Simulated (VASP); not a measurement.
# As: single point with LDA

Crystal: As.

```xyz
4
Lattice="1.9278 -5.5848 0.0000 1.9278 5.5848 0.0000 0.0000 0.0000 4.3866" Properties=species:S:1:pos:R:3 pbc="T T T"
As    1.9278    4.3260    4.1484
As    1.9278   -1.2588    2.4315
As    1.9278   -4.3260    0.2382
As    1.9278    1.2588    1.9551
```

```yaml
Program: VASP 6.6.1
Task: single point
Functional: LDA
Potentials_or_basis: VASP PAW LDA potentials, release 64 (As)
Cutoff: 520 eV
k_mesh: 10 × 10 × 9
Occupations: fermi-dirac, width 0.1 eV
Spin: no spin polarisation
Dipole_correction: no
Further_INCAR_settings: ALGO = Normal; EDIFF = 1e-06; NBANDS = 18
```

- Pressure: -6.8 GPa
- Largest force: 0.689 eV/Å
- Band gap on the k mesh: zero (bands 10 and 11 overlap by 0.23 eV)

Forces in eV/Å, atoms in the order of the input:
```
As   0.000  0.531 -0.438
As   0.000  0.531  0.438
As   0.000 -0.531  0.438
As   0.000 -0.531 -0.438
```

Stress tensor (GPa, compression positive):
```
-7.42  0.00  0.00
 0.00 -6.67  0.00
 0.00  0.00 -6.27
```

Levels at points of the mesh, in eV from the Fermi level:
| k point | band 6 | band 7 | band 8 | band 9 | band 10 | band 11 | band 12 | band 13 | band 14 | band 15 |
| --- | --- | --- | --- | --- | --- | --- | --- | --- | --- | --- |
| (0.00, 0.00, 0.00) | -3.74 | -2.96 | -2.02 | -1.73 | -0.69 | 2.08 | 2.42 | 2.50 | 3.42 | 4.52 |
| (0.50, 0.00, 0.00) | -3.15 | -2.12 | -2.12 | -1.83 | -1.83 | 0.91 | 0.91 | 1.22 | 1.22 | 3.07 |
| (0.50, 0.50, 0.00) | -3.72 | -3.38 | -1.48 | -1.33 | -0.38 | -0.02 | 2.19 | 2.20 | 3.02 | 4.60 |

Wall time 2 min on 1 thread of Intel(R) Xeon(R) 6975P-C (Granite Rapids) (shared host), peak memory 0.35 GiB.

Caveat: the cell stands under tension.
